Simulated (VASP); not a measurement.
# CdPtC2N2 in VASP: further runs, part 2 of 2

VASP 6.6.1.

## 3. Relaxation of cell and atoms, PBE

File INCAR:

```
PREC = Accurate
ENCUT = 600
EDIFF = 1E-6
ISMEAR = 0
SIGMA = 0.1
LREAL = False
LASPH = True
NELM = 100
ALGO = Normal
ISIF = 3
LWAVE = False
LCHARG = False
GGA = PE
IBRION = 2
NSW = 90
EDIFFG = -0.04
```

File KPOINTS:

```
Automatic mesh
0
Gamma
  4 4 4
```

File POSCAR:

```
CdPtC2N2
1.0
    5.6222922197     -2.2371775228      0.0000000000
    5.6222922197      2.2371775228      0.0000000000
   -1.7428624483      0.0000000000      4.2597328627
Cd Pt C N
1 1 2 2
Direct
    0.0000000000      0.0000000000      0.0000000000
    0.5000000000      0.5000000000      0.5000000000
    0.2033649426      0.2033649426      0.2015342654
    0.7966350574      0.7966350574      0.7984657346
    0.3152075853      0.3152075853      0.3160273045
    0.6847924147      0.6847924147      0.6839726955
```

Potentials or basis: VASP PAW PBE potentials, release 64 (Cd, Pt, C, N).

Command:

```sh
cat potpaw_PBE.64/Cd/POTCAR potpaw_PBE.64/Pt/POTCAR potpaw_PBE.64/C/POTCAR potpaw_PBE.64/N/POTCAR > POTCAR
mpirun -np 1 vasp_std > vasp.out
```

OUTCAR:

```text
PREC = Accurate
   ENCUT = 600
   EDIFF = 1E-6
   ISMEAR = 0
   LREAL = False
   LASPH = True
   NELM = 100
   ISIF = 3
   GGA = PE
   IBRION = 2
   NSW = 90
   EDIFFG = -0.04

 ion  position               nearest neighbor table
   1  0.000  0.000  0.000-   3 2.12   4 2.12   2 3.21   2 3.21   2 3.21   2 3.21
   2  0.500  0.500  0.500-   5 1.92   6 1.92   1 3.21   1 3.21   1 3.21   1 3.21
   3  0.203  0.203  0.202-   5 1.17   1 2.12
   4  0.797  0.797  0.798-   6 1.17   1 2.12
   5  0.315  0.315  0.316-   3 1.17   2 1.92
   6  0.685  0.685  0.684-   4 1.17   2 1.92

  LATTYP: Found a base centered monoclinic cell.
 ALAT       =    11.2445844394
 B/A-ratio  =     0.3979119966
 C/A-ratio  =     0.4093070566
 COS(beta)  =    -0.3786783452

  Lattice vectors:

 A1 = (   5.6222922197,  -2.2371775228,   0.0000000000)
 A2 = (   5.6222922197,   2.2371775228,   0.0000000000)
 A3 = (  -1.7428624483,   0.0000000000,   4.2597328627)

Analysis of symmetry for initial positions (statically):
=====================================================================
 Subroutine PRICEL returns:
 Original cell was already a primitive cell.

 Routine SETGRP: Setting up the symmetry group for a
 base centered monoclinic supercell.

 Subroutine GETGRP returns: Found  4 space group operations
 (whereof  4 operations were pure point group operations)
 out of a pool of  4 trial point group operations.

The static configuration has the point symmetry C_2h.

Analysis of symmetry for dynamics (positions and initial velocities):
=====================================================================
 Subroutine PRICEL returns:
 Original cell was already a primitive cell.

 Routine SETGRP: Setting up the symmetry group for a
 base centered monoclinic supercell.

 Subroutine GETGRP returns: Found  4 space group operations
 (whereof  4 operations were pure point group operations)
 out of a pool of  4 trial point group operations.

The dynamic configuration has the point symmetry C_2h.

 Subroutine INISYM returns: Found  4 space group operations
 (whereof  4 operations are pure point group operations),
 and found     1 'primitive' translations

----------------------------------------------------------------------------------------

                                     Primitive cell

  volume of cell :     107.1584

  direct lattice vectors                    reciprocal lattice vectors
     5.622292220 -2.237177523  0.000000000     0.088931699 -0.223495898  0.036386253
     5.622292220  2.237177523  0.000000000     0.088931699  0.223495898  0.036386253
    -1.742862448  0.000000000  4.259732863     0.000000000  0.000000000  0.234756505

  length of vectors
     6.051043965  6.051043965  4.602487759     0.243276022  0.243276022  0.234756505

  position of ions in fractional coordinates (direct lattice)
     0.000000000  0.000000000  0.000000000
     0.500000000  0.500000000  0.500000000
     0.203364943  0.203364943  0.201534265
     0.796635057  0.796635057  0.798465735
     0.315207585  0.315207585  0.316027304
     0.684792415  0.684792415  0.683972696

  ion indices of the primitive-cell ions
   primitive index   ion index
                 1           1
                 2           2
                 3           3
                 4           4
                 5           5
                 6           6

----------------------------------------------------------------------------------------

 KPOINTS: Automatic mesh

Automatic generation of k-mesh.
 Grid dimensions read from file:
 generate k-points for:    4    4    4

 Generating k-lattice:

  Cartesian coordinates                     Fractional coordinates (reciprocal lattice)
     0.022232925 -0.055873975  0.009096563     0.250000000  0.000000000  0.000000000
     0.022232925  0.055873975  0.009096563     0.000000000  0.250000000  0.000000000
     0.000000000  0.000000000  0.058689126     0.000000000  0.000000000  0.250000000

  Length of vectors
     0.060819006  0.060819006  0.058689126

  Shift w.r.t. Gamma in fractional coordinates (k-lattice)
     0.000000000  0.000000000  0.000000000

 Subroutine IBZKPT returns following result:
 ===========================================

 Found     24 irreducible k-points:

 Following reciprocal coordinates:
            Coordinates               Weight
  0.000000  0.000000  0.000000      1.000000
  0.250000 -0.000000  0.000000      4.000000
  0.500000 -0.000000  0.000000      2.000000
  0.250000  0.250000  0.000000      2.000000
  0.500000  0.250000  0.000000      4.000000
 -0.250000  0.250000  0.000000      2.000000
[... 16 lines left out ...]
 -0.250000  0.250000  0.500000      2.000000
  0.500000  0.500000  0.500000      1.000000
   k-points           NKPTS =     24   k-points in BZ     NKDIM =     24   number of bands    NBANDS=     24
   number of dos      NEDOS =    301   number of ions     NIONS =      6
   total plane-waves  NPLWV =  92160
   dimension x,y,z NGX =    48 NGY =   48 NGZ =   40
   dimension x,y,z NGXF=    96 NGYF=   96 NGZF=   80
   ions per type =               1   1   2   2
   NGX,Y,Z   is equivalent  to a cutoff of  13.19, 13.19, 14.45 a.u.
   NGXF,Y,Z  is equivalent  to a cutoff of  26.37, 26.37, 28.90 a.u.
 SYSTEM =  unknown system
   PREC   = accura    normal or accurate (medium, high low for compatibility)
   ISTART =      0    job   : 0-new  1-cont  2-samecut
   ICHARG =      2    charge: 1-file 2-atom 10-const
   ISPIN  =      1    spin polarized calculation?
   LNONCOLLINEAR =      F non collinear calculations
   LSORBIT =      F    spin-orbit coupling
   LASPH  =      T    aspherical Exc in radial PAW
   ENCUT  =  600.0 eV  44.10 Ry    6.64 a.u.  12.09 12.09  9.19*2*pi/ulx,y,z
   NELM   =    100;   NELMIN=  2; NELMDL= -5     # of ELM steps
   EDIFF  = 0.1E-05   stopping-criterion for ELM
   LREAL  =      F    real-space projection
   EDIFFG = -.4E-01   stopping-criterion for IOM
   NSW    =     90    number of steps for IOM
   IBRION =      2    ionic relax: 0-MD 1-quasi-New 2-CG
   NFREE  =      1    steps in history (QN), initial steepest desc. (CG)
   ISIF   =      3    stress and relaxation
   ISYM   =      2    0-nonsym 1-usesym 2-fastsym
   POTIM  = 0.5000    time-step for ionic-motion
   TEBEG  =    0.0;   TEEND  =   0.0 temperature during run
   PSTRESS=    0.0 pullay stress
   NELECT =      40.0000    total number of electrons
   NUPDOWN=      -1.0000    fix difference up-down
   EMIN   =  10.00;   EMAX   =-10.00  energy-range for DOS
   EFERMI =   0.00;   METHOD = LEGACY
   ISMEAR =     0;   SIGMA  =   0.10  broadening in eV -4-tet -1-fermi 0-gaus
   EFERMI_NEDOS =   21; number of points for ismear=-14 and -15
   IALGO  =     38    algorithm
   IMIX   =      4    mixing-type and parameters
     AMIX     =   0.40;   BMIX     =  1.00
     AMIX_MAG =   1.60;   BMIX_MAG =  1.00
  volume/ion in A,a.u.               =      17.86       120.52
  Fermi-wavevector in a.u.,A,eV,Ry     =   1.178744  2.227503 18.904437  1.389437
  Thomas-Fermi vector in A             =   2.315067
   LORBIT       =      0    0 simple, 1 ext, 2 COOP (PROOUT), +10 PAW based schemes
   GGA     = PE    functional components
   LHFCALC =     F    Hartree Fock is set to
   AEXX    =    0.0000 exact exchange contribution
   IVDW    =     0    specifies the selected vdW correction
   LEPSILON=     F    determine dielectric tensor
   LRPA    =     F    only Hartree local field effects (RPA)
 conjugate gradient relaxation of ions
 non-spin polarized calculation
 Gauss-broadening in eV      SIGMA  =   0.10
  energy-cutoff  :      600.00
  volume of cell :      107.16
 maximum number of plane-waves:      3592
   NGX = 25   NGY = 25   NGZ = 19

--------------------------------------- Ionic step        1  -------------------------------------------

 number of electron      39.9999999 magnetization

 Free energy of the ion-electron system (eV)
  ---------------------------------------------------
  ext. energy  EPLUGINS =         0.00000000
  ---------------------------------------------------
  free energy    TOTEN  =       -39.35828577 eV

  energy without entropy =      -39.35828577  energy(sigma->0) =      -39.35828577

------------------------ aborting loop because EDIFF is reached ----------------------------------------

  FORCE on cell =-STRESS in cart. coord.  units (eV):
  Direction    XX          YY          ZZ          XY          YZ          ZX
  --------------------------------------------------------------------------------------
  -------------------------------------------------------------------------------------
  Total        0.8744062     -0.0145207      0.0138922      0.0000000      0.0000000      0.3315778
  in kB       13.0736714     -0.2171062      0.2077089      0.0000000      0.0000000      4.9575809
  external PRESSURE =       4.3547580 kB  Pullay stress =       0.0000000 kB
[... 185 lines left out ...]
  energy  without entropy=      -39.3594850843  energy(sigma->0) =      -39.35948508

--------------------------------------- Ionic step        6  -------------------------------------------

 number of electron      39.9999999 magnetization

 Free energy of the ion-electron system (eV)
  ---------------------------------------------------
  ext. energy  EPLUGINS =         0.00000000
  ---------------------------------------------------
  free energy    TOTEN  =       -39.35989243 eV

  energy without entropy =      -39.35989243  energy(sigma->0) =      -39.35989243

 E-fermi :   1.0938     XC(G=0):  -9.0642

 val. band max:        0.6760014952   @ k =   0.5000   0.5000   0.0000
 cond. band min:       1.5064026621   @ k =   0.5000  -0.0000   0.5000
 fundamental gap:      0.8304011670
 Fermi energy:         1.0937594697

 k-point     1 :       0.0000    0.0000    0.0000
  band No.  band energies     occupation
      1     -17.0939      2.00000
      2     -16.5882      2.00000
      3      -8.6193      2.00000
      4      -7.7001      2.00000
      5      -7.0108      2.00000
      6      -7.0091      2.00000
[... 670 lines left out ...]
  FREE ENERGIE OF THE ION-ELECTRON SYSTEM (eV)
  ---------------------------------------------------
  free  energy   TOTEN  =       -39.3598924307 eV

  energy  without entropy=      -39.3598924306  energy(sigma->0) =      -39.35989243

 reached required accuracy - stopping structural energy minimisation
```

OSZICAR:

```text
N       E                     dE             d eps       ncg     rms          rms(c)
DAV:   1     0.290362042668E+03    0.29036E+03   -0.22112E+04  1152   0.171E+03
DAV:   2    -0.221218999100E+02   -0.31248E+03   -0.30606E+03  1368   0.370E+02
DAV:   3    -0.439081557407E+02   -0.21786E+02   -0.21664E+02  1496   0.105E+02
DAV:   4    -0.443238991279E+02   -0.41574E+00   -0.41507E+00  1416   0.147E+01
[... 41 lines left out ...]
DAV:   1    -0.393601758007E+02   -0.69060E-03   -0.43945E-02  1152   0.165E+00    0.137E-01
DAV:   2    -0.393599865187E+02    0.18928E-03   -0.83251E-04  1528   0.266E-01    0.773E-02
DAV:   3    -0.393599013176E+02    0.85201E-04   -0.16364E-04  1376   0.100E-01    0.267E-02
DAV:   4    -0.393598932433E+02    0.80744E-05   -0.21226E-05  1496   0.390E-02    0.974E-03
DAV:   5    -0.393598924307E+02    0.81256E-06   -0.15421E-06   872   0.112E-02
   6 F= -.39359892E+02 E0= -.39359892E+02  d E =-.407346E-03
```

It took 5 min on 1 thread of AMD EPYC 7R13 (Zen 3), shared host; peak memory 0.34 GiB.

Results:

- Free energy: -39.3599 eV
- Relaxed volume: 17.87 Å³/atom
- Relaxed cell: a = 6.060 Å, b = 6.060 Å, c = 4.600 Å, α = 110.63°, β = 110.63°, γ = 43.33°
- Space group after relaxing (to 0.1 Å): C2/m (No. 12)
- Energy gained by relaxing: 0.3 meV/atom
- Ionic steps: 6
- Pressure after relaxing: -0.1 GPa
- Largest force after relaxing: 0.037 eV/Å
- Band gap on the k mesh: 0.83 eV (least direct gap 0.85 eV)

Forces on the atoms (eV/Å):
```
Cd   0.000  0.000  0.000
Pt   0.000  0.000  0.000
C    0.009  0.000  0.022
C   -0.009  0.000 -0.022
N    0.036  0.000 -0.002
N   -0.036  0.000  0.002
```

Step by step:
```csv
step,energy change (eV),largest force (eV/Å),pressure (GPa),volume (Å³)
1,0.0000,0.3783,0.44,107.16
2,0.1598,3.9244,-4.67,107.91
3,-0.0012,0.0797,-0.02,107.22
4,-0.0012,0.0587,0.02,107.21
5,-0.0012,0.0511,0.02,107.21
6,-0.0016,0.0365,-0.09,107.25
```

Final structure:
```cif
data_structure
_symmetry_space_group_name_H-M 'P 1'
_symmetry_Int_Tables_number 1
_cell_length_a 6.0597
_cell_length_b 6.0597
_cell_length_c 4.5997
_cell_angle_alpha 110.631
_cell_angle_beta 110.631
_cell_angle_gamma 43.331
_cell_volume 107.25
loop_
_atom_site_label
_atom_site_type_symbol
_atom_site_fract_x
_atom_site_fract_y
_atom_site_fract_z
_atom_site_occupancy
Cd1 Cd 0.00000 0.00000 0.00000 1
Pt1 Pt 0.50000 0.50000 0.50000 1
C1 C 0.20341 0.20341 0.20177 1
C2 C 0.79659 0.79659 0.79823 1
N1 N 0.31542 0.31542 0.31604 1
N2 N 0.68458 0.68458 0.68396 1
```

Caveat: spin-orbit coupling is left out, which moves the levels of the heavy elements. A k mesh can miss the band edges.
